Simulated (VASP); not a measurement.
# Cd4InO (P6/mmm) in VASP: a series of runs

The runs below take Cd4InO through single point, with PBE.

Program: VASP 6.6.1. These are calculated values, not measurements. Logs are shortened: lines on timing, memory, paths and dates and some standing lists are left out, and cuts for length are marked.

**1. The cell of the first run**

Symmetry: P6/mmm, No. 191, hexagonal system. Conventional cell: a = 5.332 Å, b = 5.332 Å, c = 5.445 Å, α = 90.00°, β = 90.00°, γ = 120.00°. Cd (site symmetry 3m) has 5 Cd at 2.66 to 3.08 Å and 3 O at 3.35 Å and 3 In at 3.38 Å within 3.5 Å. In (site symmetry 6/mmm) has 2 O at 2.72 Å and 12 Cd at 3.38 Å within 3.6 Å. O (site symmetry 6/mmm) has 2 In at 2.72 Å and 12 Cd at 3.35 Å within 3.6 Å.

**2. Single point, PBE**

Contents of INCAR:

```
SYSTEM = Cd4InO
PREC = Accurate ; ENCUT = 520
EDIFF = 1E-7 ; ISMEAR = 0
SIGMA = 0.1 ; LREAL = .False.
LASPH = .True. ; NELM = 100
ALGO = Normal ; ISIF = 2
LWAVE = .False. ; LCHARG = .False.
GGA = PE ; NBANDS = 42
```

Contents of KPOINTS:

```
regular mesh
0
Gamma
  12 12 8
  0 0 0
```

Contents of POSCAR:

```
Cd4InO
1.0
    5.3319430109      0.0000000000      0.0000000000
   -2.6659715054      4.6175980990      0.0000000000
    0.0000000000      0.0000000000      5.4454457177
Cd In O
4 1 1
Direct
    0.3333333333      0.6666666667      0.7553058023
    0.3333333333      0.6666666667      0.2446941977
    0.6666666667      0.3333333333      0.7553058023
    0.6666666667      0.3333333333      0.2446941977
    0.0000000000      0.0000000000      0.5000000000
    0.0000000000      0.0000000000      0.0000000000
```

Potentials or basis: VASP PAW PBE potentials, release 64 (Cd, In_d, O).

Command:

```
$ cat potpaw_PBE.64/Cd/POTCAR potpaw_PBE.64/In_d/POTCAR potpaw_PBE.64/O/POTCAR > POTCAR
$ mpirun -np 1 vasp_std > vasp.out
```

OUTCAR:

```text
SYSTEM = Cd4InO
   PREC = Accurate
   ENCUT = 520
   EDIFF = 1E-7
   ISMEAR = 0
   LREAL = .False.
   LASPH = .True.
   NELM = 100
   ISIF = 2
   GGA = PE

 ion  position               nearest neighbor table
   1  0.333  0.667  0.755-   2 2.66   2 2.78   3 3.08   3 3.08   3 3.08   5 3.38   5 3.38   5 3.38

   2  0.333  0.667  0.245-   1 2.66   1 2.78   4 3.08   4 3.08   4 3.08   5 3.38   5 3.38   5 3.38

   3  0.667  0.333  0.755-   4 2.66   4 2.78   1 3.08   1 3.08   1 3.08   5 3.38   5 3.38   5 3.38

   4  0.667  0.333  0.245-   3 2.66   3 2.78   2 3.08   2 3.08   2 3.08   5 3.38   5 3.38   5 3.38

   5  0.000  0.000  0.500-   6 2.72   6 2.72   3 3.38   4 3.38   1 3.38   2 3.38   3 3.38   4 3.38
                             1 3.38   2 3.38   3 3.38   4 3.38   1 3.38   2 3.38
   6  0.000  0.000  0.000-   5 2.72   5 2.72

  LATTYP: Found a hexagonal cell.
 ALAT       =     5.3319430109
 C/A-ratio  =     1.0212873068

  Lattice vectors:

 A1 = (   5.3319430109,   0.0000000000,   0.0000000000)
 A2 = (  -2.6659715054,   4.6175980990,   0.0000000000)
 A3 = (   0.0000000000,   0.0000000000,   5.4454457177)

Analysis of symmetry for initial positions (statically):
=====================================================================
 Subroutine PRICEL returns:
 Original cell was already a primitive cell.

 Routine SETGRP: Setting up the symmetry group for a
 hexagonal supercell.

 Subroutine GETGRP returns: Found 24 space group operations
 (whereof 24 operations were pure point group operations)
 out of a pool of 24 trial point group operations.

The static configuration has the point symmetry D_6h.

Analysis of symmetry for dynamics (positions and initial velocities):
=====================================================================
 Subroutine PRICEL returns:
 Original cell was already a primitive cell.

 Routine SETGRP: Setting up the symmetry group for a
 hexagonal supercell.

 Subroutine GETGRP returns: Found 24 space group operations
 (whereof 24 operations were pure point group operations)
 out of a pool of 24 trial point group operations.

The dynamic configuration has the point symmetry D_6h.

 Subroutine INISYM returns: Found 24 space group operations
 (whereof 24 operations are pure point group operations),
 and found     1 'primitive' translations

----------------------------------------------------------------------------------------

                                     Primitive cell
[... 102 lines left out ...]
   NSW    =      0    number of steps for IOM
   IBRION =     -1    ionic relax: 0-MD 1-quasi-New 2-CG
   NFREE  =      0    steps in history (QN), initial steepest desc. (CG)
   ISIF   =      2    stress and relaxation
   ISYM   =      2    0-nonsym 1-usesym 2-fastsym
   POTIM  = 0.5000    time-step for ionic-motion
   TEBEG  =    0.0;   TEEND  =   0.0 temperature during run
   PSTRESS=    0.0 pullay stress
   NELECT =      67.0000    total number of electrons
   NUPDOWN=      -1.0000    fix difference up-down
   EMIN   =  10.00;   EMAX   =-10.00  energy-range for DOS
   EFERMI =   0.00;   METHOD = LEGACY
   ISMEAR =     0;   SIGMA  =   0.10  broadening in eV -4-tet -1-fermi 0-gaus
   EFERMI_NEDOS =   21; number of points for ismear=-14 and -15
   IALGO  =     38    algorithm
   IMIX   =      4    mixing-type and parameters
     AMIX     =   0.40;   BMIX     =  1.00
     AMIX_MAG =   1.60;   BMIX_MAG =  1.00
  volume/ion in A,a.u.               =      22.35       150.79
  Fermi-wavevector in a.u.,A,eV,Ry     =   1.299136  2.455012 22.963305  1.687755
  Thomas-Fermi vector in A             =   2.430420
   LORBIT       =      0    0 simple, 1 ext, 2 COOP (PROOUT), +10 PAW based schemes
   GGA     = PE    functional components
   LHFCALC =     F    Hartree Fock is set to
   AEXX    =    0.0000 exact exchange contribution
   IVDW    =     0    specifies the selected vdW correction
   LEPSILON=     F    determine dielectric tensor
   LRPA    =     F    only Hartree local field effects (RPA)
 non-spin polarized calculation
 Gauss-broadening in eV      SIGMA  =   0.10
  energy-cutoff  :      520.00
  volume of cell :      134.07
 maximum number of plane-waves:      3635
 NGX is ok and might be reduce to    40

 number of electron      67.0000018 magnetization

 Free energy of the ion-electron system (eV)
  ---------------------------------------------------
  ext. energy  EPLUGINS =         0.00000000
  ---------------------------------------------------
  free energy    TOTEN  =        -9.53706617 eV

  energy without entropy =       -9.52395563  energy(sigma->0) =       -9.53051090

 E-fermi :   2.6672     XC(G=0): -10.2932

 val. band max:        2.6636792862   @ k =   0.3333   0.0000   0.2500
 cond. band min:       2.6728698734   @ k =   0.2500   0.0000   0.3750
 fundamental gap:      0.0091905873
 Fermi energy:         2.6671556205

 k-point     1 :       0.0000    0.0000    0.0000
  band No.  band energies     occupation
      1     -13.0710      2.00000
      2     -11.6860      2.00000
      3     -11.6860      2.00000
      4     -11.5732      2.00000
      5     -11.5732      2.00000
      6     -11.4060      2.00000
[... 1069 lines left out ...]
     41       8.2551      0.00000
     42       8.7771      0.00000

 [... further k-points ...]

------------------------ aborting loop because EDIFF is reached ----------------------------------------

  FORCE on cell =-STRESS in cart. coord.  units (eV):
  Direction    XX          YY          ZZ          XY          YZ          ZX
  --------------------------------------------------------------------------------------
  -------------------------------------------------------------------------------------
  Total        0.1348397      0.1348397      0.3735763      0.0000000      0.0000000     -0.0000000
  in kB        1.6113630      1.6113630      4.4643153      0.0000000      0.0000000     -0.0000000
  external PRESSURE =       2.5623471 kB  Pullay stress =       0.0000000 kB

 VOLUME and BASIS-vectors are now :
 -----------------------------------------------------------------------------
  energy-cutoff  :      520.00
  volume of cell :      134.07
      direct lattice vectors                 reciprocal lattice vectors
     5.331943011  0.000000000  0.000000000     0.187548891  0.108281403  0.000000000
    -2.665971505  4.617598099  0.000000000     0.000000000  0.216562806  0.000000000
     0.000000000  0.000000000  5.445445718     0.000000000  0.000000000  0.183639697

 POSITION                                       TOTAL-FORCE (eV/Angst)
 -----------------------------------------------------------------------------------
     -0.00000      3.07840      4.11298         0.000000     -0.000000     -0.015018
     -0.00000      3.07840      1.33247        -0.000000      0.000000      0.015018
      2.66597      1.53920      4.11298        -0.000000      0.000000     -0.015018
      2.66597      1.53920      1.33247         0.000000      0.000000      0.015018
      0.00000      0.00000      2.72272        -0.000000      0.000000      0.000000
      0.00000      0.00000      0.00000        -0.000000      0.000000      0.000000
 -----------------------------------------------------------------------------------
    total drift:                                0.000000     -0.000000     -0.000000

  FREE ENERGIE OF THE ION-ELECTRON SYSTEM (eV)
  ---------------------------------------------------
  free  energy   TOTEN  =        -9.5370661672 eV

  energy  without entropy=       -9.5239556333  energy(sigma->0) =       -9.53051090
```

OSZICAR:

```text
N       E                     dE             d eps       ncg     rms          rms(c)
DAV:   1     0.642699147166E+03    0.64270E+03   -0.32781E+04  7988   0.175E+03
DAV:   2     0.443319890935E+02   -0.59837E+03   -0.57427E+03  8206   0.471E+02
DAV:   3    -0.119194099374E+02   -0.56251E+02   -0.53872E+02  9206   0.141E+02
DAV:   4    -0.144209043258E+02   -0.25015E+01   -0.24826E+01  8666   0.258E+01
DAV:   5    -0.144655447073E+02   -0.44640E-01   -0.44607E-01 10252   0.380E+00    0.121E+01
DAV:   6    -0.128748509905E+02    0.15907E+01   -0.23801E+01  9928   0.273E+01    0.208E+01
DAV:   7    -0.103326851949E+02    0.25422E+01   -0.34686E+01  9986   0.131E+01    0.557E+00
DAV:   8    -0.973758150852E+01    0.59510E+00   -0.14141E+00  8186   0.462E+00    0.339E+00
DAV:   9    -0.963787179776E+01    0.99710E-01   -0.11292E+00  9994   0.371E+00    0.340E+00
DAV:  10    -0.954096952685E+01    0.96902E-01   -0.61578E-01  9546   0.219E+00    0.607E-01
DAV:  11    -0.953672697424E+01    0.42426E-02   -0.46094E-02  8814   0.748E-01    0.119E-01
DAV:  12    -0.953705927266E+01   -0.33230E-03   -0.26392E-03  8712   0.191E-01    0.602E-02
DAV:  13    -0.953707419072E+01   -0.14918E-04   -0.26535E-04 11256   0.561E-02    0.286E-02
DAV:  14    -0.953706790953E+01    0.62812E-05   -0.60460E-05  9678   0.295E-02    0.949E-03
DAV:  15    -0.953706832786E+01   -0.41833E-06   -0.19090E-05  9998   0.139E-02    0.132E-02
DAV:  16    -0.953706638687E+01    0.19410E-05   -0.28039E-06  7714   0.523E-03    0.579E-03
DAV:  17    -0.953706608079E+01    0.30608E-06   -0.14924E-06  8084   0.338E-03    0.774E-04
DAV:  18    -0.953706616723E+01   -0.86444E-07   -0.58209E-08  4630   0.100E-03
   1 F= -.95370662E+01 E0= -.95305109E+01  d E =-.131105E-01
```

Wall time 16 min (1 thread of Intel Xeon 8259CL, shared host); peak memory 0.56 GiB.

Results:

- Free energy: -9.5371 eV
- Pressure: 0.3 GPa
- Largest force: 0.015 eV/Å
- Band gap on the k mesh: zero (an odd number of electrons rules out a gap without spin polarisation)

Forces in eV/Å, atoms in the order of the input:
```
Cd   0.000  0.000 -0.015
Cd   0.000  0.000  0.015
Cd   0.000  0.000 -0.015
Cd   0.000  0.000  0.015
In   0.000  0.000  0.000
O    0.000  0.000  0.000
```

Stress tensor (GPa, compression positive):
```
0.16 0.00 0.00
0.00 0.16 0.00
0.00 0.00 0.45
```

Caveat: spin-orbit coupling is left out, which moves the levels of the heavy elements.

**3. Single point, PBE, collinear spin, ferromagnetic start**

This run uses another cell than the first one, of 21.97 Å³/atom.

Contents of INCAR:

```
SYSTEM = Cd4InO
  ALGO = Normal
  EDIFF = 1E-6
  ENCUT = 520
  GGA = PE
  ISIF = 2
  ISMEAR = 0
  ISPIN = 2
  LASPH = .True.
  LCHARG = .True.
  LELF = .True.
  LORBIT = 11
  LREAL = .False.
  LVHAR = .True.
  LWAVE = .False.
  MAGMOM = 0 0 0 0 0 1
  NBANDS = 46
  NELM = 150
  PREC = Accurate
  SIGMA = 0.1
```

Contents of KPOINTS:

```
k-points
0
Gamma
  6 6 4
  0 0 0
```

Contents of POSCAR:

```
Cd4InO
1.0
    5.0395820316      0.0000000000      0.0000000000
   -2.5197910158      4.3644060638      0.0000000000
    0.0000000000      0.0000000000      5.9945102174
Cd In O
4 1 1
Direct
    0.3333333333      0.6666666667      0.7636746704
    0.3333333333      0.6666666667      0.2363253296
    0.6666666667      0.3333333333      0.7636746704
    0.6666666667      0.3333333333      0.2363253296
    0.0000000000      0.0000000000      0.5000000000
    0.0000000000      0.0000000000      0.0000000000
```

Potentials or basis: VASP PAW PBE potentials, release 64 (Cd, In_d, O).

Command:

```
$ cat potpaw_PBE.64/Cd/POTCAR potpaw_PBE.64/In_d/POTCAR potpaw_PBE.64/O/POTCAR > POTCAR
$ mpirun -np 1 vasp_std > vasp.out
```

It took 11 min on 1 thread of Intel Xeon 8259CL, shared host; peak memory 0.44 GiB.

Results (log left out):

```
Free energy                                           : -9.4909 eV
Pressure                                              : 0.2 GPa
Largest force                                         : 0.028 eV/Å
Net moment                                            : 0.00 μB per cell
Valence electrons inside the program's atomic spheres : Cd 10.30; In 11.27; O 4.74
```

Forces on the atoms (eV/Å):
```
Cd   0.000  0.000 -0.028
Cd   0.000  0.000  0.028
Cd   0.000  0.000 -0.028
Cd   0.000  0.000  0.028
In   0.000  0.000  0.000
O    0.000  0.000  0.000
```

Stress tensor (GPa, compression positive):
```
0.19 0.00 0.00
0.00 0.19 0.00
0.00 0.00 0.11
```

Levels at points of the mesh, in eV from the Fermi level:
Spin up:
```csv
k point,band 31,band 32,band 33,band 34,band 35,band 36
"(0.00, 0.00, 0.00)",-1.30,-0.24,1.02,1.16,1.16,1.57
"(0.50, 0.00, 0.00)",-1.68,-1.50,-0.90,0.27,0.82,0.84
"(0.00, 0.00, 0.50)",-1.07,0.36,1.66,1.66,1.74,1.90
"(0.50, 0.00, 0.50)",-1.69,-0.92,-0.47,-0.18,-0.04,2.25
```
Spin down:
| k point | band 31 | band 32 | band 33 | band 34 | band 35 | band 36 |
| --- | --- | --- | --- | --- | --- | --- |
| (0.00, 0.00, 0.00) | -1.30 | -0.24 | 1.02 | 1.16 | 1.16 | 1.57 |
| (0.50, 0.00, 0.00) | -1.68 | -1.50 | -0.90 | 0.27 | 0.82 | 0.84 |
| (0.00, 0.00, 0.50) | -1.08 | 0.36 | 1.66 | 1.66 | 1.74 | 1.90 |
| (0.50, 0.00, 0.50) | -1.69 | -0.92 | -0.47 | -0.18 | -0.04 | 2.25 |

Caveat: spin-orbit coupling is left out, which moves the levels of the heavy elements.

The gap in the log of VASP goes by the Fermi energy; the results here count the filled bands.